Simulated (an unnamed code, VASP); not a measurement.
**Ge: VASP beside the unnamed code**

INCAR

```
SYSTEM = Ge
PREC = Accurate ; ENCUT = 520
EDIFF = 1E-7 ; ISMEAR = 0
SIGMA = 0.1 ; LREAL = .False.
LASPH = .True. ; NELM = 60
ALGO = Normal ; ISIF = 2
LWAVE = .False. ; LCHARG = .True.
LDIPOL = .True. ; IDIPOL = 3
DIPOL = 0.5 0.5 0.500 ; GGA = PE
IVDW = 12 ; LELF = .True.
LVHAR = .True. ; LVACPOTAV = .True.
NBANDS = 21
```

Contents of KPOINTS:

```
Automatic mesh
0
Gamma
  12 12 1
  0 0 0
```

POSCAR

```
Ge
1.0
    4.2240000000      0.0000000000      0.0000000000
   -2.1120000000      3.6580913056      0.0000000000
    0.0000000000      0.0000000000     28.0000000000
Ge
2
Direct
    0.3333333333      0.6666666667      0.5078571429
    0.6666666667      0.3333333333      0.4921428571
```

Input for the unnamed code:

```yaml
crystal:
  lattice:
    - [4.224, 0.0, 0.0]
    - [-2.112, 3.6580913056, 0.0]
    - [0.0, 0.0, 28.0]
  atoms:
    - { symbol: Ge, position: [0.3333333333, 0.6666666667, 0.5078571429] }
    - { symbol: Ge, position: [0.6666666667, 0.3333333333, 0.4921428571] }
  periodic: [true, true, false]
basis:
  ecutwfc: 420
kpoints:
  mp_grid: { grid: [12, 12, 1] }
hamiltonian:
  xc: pbe
  pseudopotentials: { kind: paw, paw: { folder: soft_1 } }
  dispersion: d3bj
scf:
  occupations: { method: gaussian, width: 0.1 }
output:
  forces: true
  stress: true
  eigenvalues: true
```

Alike in both runs: task single point; functional PBE; dispersion D3(BJ); k mesh 12 × 12 × 1; occupations gaussian, width 0.1 eV; no spin polarisation.

|  | VASP | unnamed code |
| --- | --- | --- |
| version | VASP 6.6.1 | unnamed code |
| potentials or method | VASP PAW PBE potentials, release 64 (Ge_d) | scalar-relativistic, plane waves, PAW |
| plane-wave cutoff (eV) | 520 | 420 |
| valence electrons in the cell | 28 | 28 |

The unnamed code gave:

| Item | Value |
| --- | --- |
| gap on the k mesh at the Fermi level (eV) | none |
| rms of the force components (eV/Å) | 0.258 |
| work function, face that differs most (eV) | 4.59 |

Question: What did VASP give for the same quantities?

Answer: gap on the k mesh at the Fermi level (eV): none; rms of the force components (eV/Å): 0.258; work function, face that differs most (eV): 4.60.

Atom by atom the forces differ by 0.000 eV/Å (rms over components). A gap of «none» marks a metal or a gap that the smearing closes.

Cost of the runs:

- unnamed code: 18 s of wall time on 1 thread of an Arm Neoverse N1, started by `dft run input.yaml --threads 1 --pin off --max-ram 3072MiB --backend cpu --events-out ev --progress --plain --runs-dir out`.

Each run was timed once on a host shared with other jobs, which can slow it. A time includes anything else that the run computed. The unnamed code was a development build.
